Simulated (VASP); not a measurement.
**HF: single point with PBE**

The system is HF.

```
F H
1.0
     6.97953    0.00000    0.00000
     0.00000    6.97953    0.00000
     0.00000    0.00000    6.97953
F H
10 10
Cartesian
  3.6908 0.8039 1.7820
  4.1860 3.1782 4.7335
  1.4311 2.9097 2.5444
  4.6600 4.3169 2.4360
  6.4569 1.2416 2.6762
  6.6780 6.0557 6.7799
  1.5154 0.1308 0.8174
  2.8069 4.1336 7.7230
  6.1998 6.5571 4.5039
  2.1519 4.6705 5.3212
  3.0318 0.4359 1.1834
  4.3574 3.3661 3.7875
  1.8738 2.9596 1.7199
  3.9227 4.3818 1.8398
  7.2930 1.7398 2.5655
  6.3442 6.3576 5.9573
  0.9005 -0.3413 0.2272
  2.5656 4.5909 6.8851
  6.3633 6.8996 3.5899
  2.8393 4.1736 4.9144
```

```json
{
 "Program": "VASP 6.6.1",
 "Task": "single point",
 "Functional": "PBE",
 "Potentials or basis": "VASP PAW PBE potentials, release 64 (F_h, H_h)",
 "Cutoff": "1010 eV",
 "k mesh": "1 × 1 × 1",
 "Occupations": "fermi-dirac, width 0.05 eV",
 "Spin": "no spin polarisation",
 "Dipole correction": "no",
 "Further INCAR settings": "LREAL = Auto; ALGO = Normal; EDIFF = 1e-06; NBANDS = 56"
}
```

| Quantity | Value |
| --- | --- |
| Pressure | 0.2 GPa |
| Largest force | 1.445 eV/Å |

Forces in eV/Å, atoms in the order of the input:
```
F   -0.184 -0.188 -0.489
F   -0.216  0.320 -1.015
F   -0.364 -0.298  0.479
F    0.138 -0.131  0.465
F    0.730  0.226 -0.191
F    0.010 -0.751  1.234
F    0.494  0.169  0.004
F   -0.255  0.368 -0.546
F   -0.093 -0.040 -1.382
F   -0.620  0.694  0.723
H    0.317  0.315  0.622
H    0.147 -0.015  0.723
H    0.260  0.165 -0.422
H    0.058  0.022 -0.289
H   -0.728 -0.330  0.179
H   -0.151  0.326 -1.270
H   -0.332  0.117  0.186
H    0.057 -0.568  0.116
H   -0.182  0.354  1.131
H    0.914 -0.754 -0.258
```

Stress tensor (GPa, compression positive):
```
 0.76 -0.02  0.36
-0.02 -0.30  0.28
 0.36  0.28  0.23
```

Levels at points of the mesh, in eV from the Fermi level:
| k point | band 37 | band 38 | band 39 | band 40 | band 41 | band 42 | band 43 | band 44 |
| --- | --- | --- | --- | --- | --- | --- | --- | --- |
| (0.00, 0.00, 0.00) | -2.22 | -2.10 | -1.38 | -1.31 | 5.11 | 7.93 | 8.20 | 8.35 |

It took 2.7 min on 1 thread of Intel(R) Xeon(R) Platinum 8375C CPU @ 2.90GHz (Ice Lake), with other jobs on the host, peak memory 0.7 GiB.

Caveat: the k points lie up to 0.90 Å⁻¹ apart, too coarse for converged energies, forces and pressures; the atoms stand as in a frame of molecular dynamics.
